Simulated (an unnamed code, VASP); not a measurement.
## One calculation of MnHg, two programs

Contents of INCAR:

```
SYSTEM = MnHg
PREC = Accurate
ENCUT = 520
EDIFF = 1E-8
ISMEAR = -1
SIGMA = 0.05
LREAL = .FALSE.
LASPH = .TRUE.
NELM = 150
ALGO = Normal
ISIF = 2
LWAVE = .FALSE.
LCHARG = .FALSE.
ISPIN = 2
MAGMOM = 4 0
LORBIT = 11
LMAXMIX = 4
GGA = PE
LEFG = .TRUE.
NBANDS = 24
```

KPOINTS

```
regular mesh
0
G
  10 10 10
  0 0 0
```

The input POSCAR:

```
MnHg
1.0
    3.3419112212      0.0000000000      0.0000000000
    0.0000000000      3.3419112212      0.0000000000
    0.0000000000      0.0000000000      3.3673211301
Mn Hg
1 1
Direct
    0.5000000000      0.5000000000      0.5000000000
    0.0000000000      0.0000000000      0.0000000000
```

Input for the unnamed code:

```yaml
crystal:
  lattice:
    - [3.3419112212, 0.0, 0.0]
    - [0.0, 3.3419112212, 0.0]
    - [0.0, 0.0, 3.3673211301]
  atoms:
    - { symbol: Mn, position: [0.5, 0.5, 0.5], spin: 4.0 }
    - { symbol: Hg, position: [0.0, 0.0, 0.0] }
magnetization:
  spin_polarized: true
kpoints:
  mp_grid: { grid: [10, 10, 10] }
scf:
  occupations: { method: fermi_dirac, width: 0.05 }
hamiltonian:
  xc: pbe
  pseudopotentials: { kind: paw }
output:
  forces: true
  stress: true
  eigenvalues: true
  efg: { contact_densities: true }
```

Change from the starting cell: volume scaled by 1.05, PAW files.

Alike in both runs: task electric field gradients; functional PBE; k mesh 10 × 10 × 10; occupations fermi-dirac, width 0.05 eV; collinear spin.

|  | VASP | unnamed code |
| --- | --- | --- |
| version | VASP 6.6.1 | unnamed code |
| potentials or method | VASP PAW PBE potentials, release 64 (Mn_pv, Hg) | PAW with the unnamed code's default frozen-core files, scalar-relativistic |
| plane-wave cutoff (eV) | 520 | 420 |
| valence electrons in the cell | 25 | 35 |

|  | VASP | unnamed code | unnamed code less VASP |
| --- | --- | --- | --- |
| pressure (GPa) | -1.4 | -1.8 | -0.36 |
| net moment per atom (μB) | 1.99 | 1.99 | -0.001 |
| size of the moment on the site where the two differ most (μB) | 3.88 | 3.95 | +0.067 |
| size of Vzz on the site where it differs most (V/Å²) | 1.5 | 1.8 | +0.29 |

Site moments also hang on the region over which each program counts them. VASP's potentials hold 25 valence electrons a cell and the unnamed code's 35, so a difference there can come from the potentials and not from the codes.

Spin-orbit coupling is off throughout.
